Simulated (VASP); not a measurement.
# NiO2 (P-3m1) in VASP: a series of runs, part 2 of 2

VASP 6.6.1. Earlier steps stand in the parts before.

### 4 Single point, PBEsol

This run uses another cell than the first one, of the same volume but with other edges.

INCAR

```
  ALGO = Normal
  EDIFF = 1E-6
  ENCUT = 700
  GGA = PS
  GGA_COMPAT = F
  ISIF = 2
  ISMEAR = 0
  LASPH = T
  LCHARG = F
  LREAL = F
  LWAVE = F
  NBANDS = 22
  NELM = 120
  PREC = Accurate
  SIGMA = 0.05
```

KPOINTS

```
k-points
0
Gamma
  12 12 6
```

POSCAR

```
NiO2
1.0
    2.8624235356      0.0000000000      0.0000000000
   -1.4312117678      2.4789314982      0.0000000000
    0.0000000000      0.0000000000      4.7038205961
Ni O
1 2
Direct
    0.0000000000      0.0000000000      0.5000000000
    0.6666666667      0.3333333333      0.6499533987
    0.3333333333      0.6666666667      0.3500466013
```

Potentials or basis: VASP PAW PBE potentials, release 64 (Ni_sv_GW, O).

On the command line:

```bash
> cat potpaw_PBE.64/Ni_sv_GW/POTCAR potpaw_PBE.64/O/POTCAR > POTCAR
> mpirun -np 1 vasp_std > vasp.out
```

OUTCAR:

```text
EDIFF = 1E-6
   ENCUT = 700
   GGA = PS
   ISIF = 2
   ISMEAR = 0
   LASPH = T
   LREAL = F
   NELM = 120
   PREC = Accurate

 ion  position               nearest neighbor table
   1  0.000  0.000  0.500-   2 1.80   3 1.80   3 1.80   2 1.80   2 1.80   3 1.80
   2  0.667  0.333  0.650-   1 1.80   1 1.80   1 1.80
   3  0.333  0.667  0.350-   1 1.80   1 1.80   1 1.80

  LATTYP: Found a hexagonal cell.
 ALAT       =     2.8624235356
[... 795 lines left out ...]

  FORCE on cell =-STRESS in cart. coord.  units (eV):
  Direction    XX          YY          ZZ          XY          YZ          ZX
  --------------------------------------------------------------------------------------
  -------------------------------------------------------------------------------------
  Total        4.3277868      4.3277868      5.1329310      0.0000000      0.0000000      0.0000000
  in kB      207.7434186    207.7434186    246.3921352      0.0000000      0.0000000      0.0000000
  external PRESSURE =     220.6263241 kB  Pullay stress =       0.0000000 kB

 VOLUME and BASIS-vectors are now :
 -----------------------------------------------------------------------------
  energy-cutoff  :      700.00
  volume of cell :       33.38
      direct lattice vectors                 reciprocal lattice vectors
     2.862423536  0.000000000  0.000000000     0.349354310  0.201699805  0.000000000
    -1.431211768  2.478931498  0.000000000     0.000000000  0.403399610  0.000000000
     0.000000000  0.000000000  4.703820596     0.000000000  0.000000000  0.212593142

 POSITION                                       TOTAL-FORCE (eV/Angst)
 -----------------------------------------------------------------------------------
      0.00000      0.00000      2.35191         0.000000      0.000000      0.000000
      1.43121      0.82631      3.05726         0.000000      0.000000      3.804053
     -0.00000      1.65262      1.64656        -0.000000     -0.000000     -3.804053
 -----------------------------------------------------------------------------------
    total drift:                               -0.000000     -0.000000      0.000000

  FREE ENERGIE OF THE ION-ELECTRON SYSTEM (eV)
  ---------------------------------------------------
  free  energy   TOTEN  =       -19.0171470468 eV

  energy  without entropy=      -19.0171470468  energy(sigma->0) =      -19.01714705
```

stdout:

```text
POSCAR found type information on POSCAR NiO
 POSCAR found :  2 types and       3 ions
 scaLAPACK will be used
 -----------------------------------------------------------------------------
|                                                                             |
|                                                                             |
|     You enforced a specific xc type in the INCAR file but a different       |
|     I HOPE YOU KNOW WHAT YOU ARE DOING!                                     |
|                                                                             |
 -----------------------------------------------------------------------------

 LDA part: xc-table for (Slater+PW92), standard interpolation
 POSCAR, INCAR and KPOINTS ok, starting setup
 FFT: planning ... GRIDC
 FFT: planning ... GRID_SOFT
 FFT: planning ... GRID
 WAVECAR not read
 entering main loop
```

Run time: 86 s. Hardware: 1 thread of Intel Xeon Platinum 8488C (Sapphire Rapids), shared host; peak memory 0.27 GiB.

What came out:

| Item | Value |
| --- | --- |
| Free energy | -19.0171 eV |
| Pressure | 22.1 GPa |
| Largest force | 3.804 eV/Å |
| Band gap on the k mesh | 0.70 eV (least direct gap 1.12 eV) |

Forces on the atoms (eV/Å):
```
Ni   0.000  0.000  0.000
O    0.000  0.000  3.804
O    0.000  0.000 -3.804
```

Caveat: the cell differs from its parent crystal (atoms shifted along a free coordinate, c/a of the conventional cell at fixed volume 1.6433); the cell stands under pressure; the PAW data sets were made with another functional, which shifts forces and pressure a little; the run has no spin polarisation. Spin polarisation is off, so any magnetic state and its effect on volume and gap are missing.

### 5 Single point, PBEsol (11.13 Å³/atom, c/a of the conventional cell at fixed volume 1.6790)

INCAR

```
SYSTEM = NiO2
  PREC = Accurate
  ENCUT = 700
  EDIFF = 1E-6
  ISMEAR = 0
  SIGMA = 0.05
  LREAL = .FALSE.
  LASPH = .TRUE.
  NELM = 120
  ALGO = Normal
  ISIF = 2
  LWAVE = .FALSE.
  LCHARG = .FALSE.
  GGA = PS
  NBANDS = 22
  GGA_COMPAT = .FALSE.
```

KPOINTS

```
Automatic mesh
0
G
  12 12 6
  0 0 0
```

POSCAR

```
NiO2
1.0
    2.8419904474      0.0000000000      0.0000000000
   -1.4209952237      2.4612359247      0.0000000000
    0.0000000000      0.0000000000      4.7717019612
Ni O
1 2
Direct
    0.0000000000      0.0000000000      0.5000000000
    0.6666666667      0.3333333333      0.6876599244
    0.3333333333      0.6666666667      0.3123400756
```

On the command line:

```bash
> cat potpaw_PBE.64/Ni_sv_GW/POTCAR potpaw_PBE.64/O/POTCAR > POTCAR
> mpirun -np 1 vasp_std > vasp.out
```

Wall time 2.2 min (1 thread of Intel Xeon Platinum 8488C (Sapphire Rapids), shared host); peak memory 0.27 GiB.

Results (log left out):

```
Free energy            : -19.7566 eV
Pressure               : -3.4 GPa
Largest force          : 0.236 eV/Å
Band gap on the k mesh : 0.94 eV (least direct gap 1.23 eV)
```

Forces on the atoms (eV/Å):
```
Ni   0.000  0.000  0.000
O    0.000  0.000  0.236
O    0.000  0.000 -0.236
```

Stress tensor (GPa, compression positive):
```
-5.82  0.00  0.00
 0.00 -5.82  0.00
 0.00  0.00  1.56
```

Levels at points of the mesh, in eV from the valence-band top:
| k point | band 13 | band 14 | band 15 | band 16 | band 17 | band 18 |
| --- | --- | --- | --- | --- | --- | --- |
| (0.00, 0.00, 0.00) | -1.26 | -0.96 | -0.25 | 2.21 | 2.21 | 7.26 |
| (0.50, 0.00, 0.00) | -1.83 | -1.68 | -1.05 | 1.44 | 2.15 | 12.25 |
| (0.00, 0.00, 0.50) | -1.27 | -1.27 | -0.05 | 2.23 | 2.23 | 9.23 |
| (0.50, 0.00, 0.50) | -1.68 | -1.56 | -1.11 | 1.43 | 2.10 | 11.47 |

Caveat: the cell differs from its parent crystal (c/a of the conventional cell at fixed volume 1.6790); the stress differs along the axes, from -6 to 2 GPa; the PAW data sets were made with another functional, which shifts forces and pressure a little; the run has no spin polarisation. A k mesh can miss the band edges.

### 6 Overview

| cell | gap on the mesh (eV) | pressure (GPa) | largest force (eV/Å) |
| --- | --- | --- | --- |
| a = 2.748, b = 2.748, c = 5.104 Å, angles 90.0, 90.0, 120.0°, 3 atoms, atomic positions A | 1.14 | 2.5 | 0.10 |
| a = 2.748, b = 2.748, c = 5.104 Å, angles 90.0, 90.0, 120.0°, 3 atoms, atomic positions B | 1.17 | 11.9 | 1.24 |
| a = 2.862, b = 2.862, c = 4.704 Å, angles 90.0, 90.0, 120.0°, 3 atoms, atomic positions C | 0.70 | 22.1 | 3.80 |
| a = 2.842, b = 2.842, c = 4.772 Å, angles 90.0, 90.0, 120.0°, 3 atoms, atomic positions A | 0.94 | -3.4 | 0.24 |

Alike in all rows: task single point; level PBEsol; potentials or basis VASP PAW PBE potentials, release 64 (Ni_sv_GW, O); no spin polarisation; k mesh 12 × 12 × 6; cutoff (eV) 700; smearing gaussian 0.05 eV.

Caveats: the PAW data sets were made with another functional, which shifts forces and pressure a little; the run has no spin polarisation; the cell stands under pressure (at least some runs); the stress differs along the axes, from -2 to 4 GPa (at least some runs); the stress differs along the axes, from -6 to 2 GPa (at least some runs).

Total energies depend on the potentials used, so only differences within one code and one set of settings carry meaning.
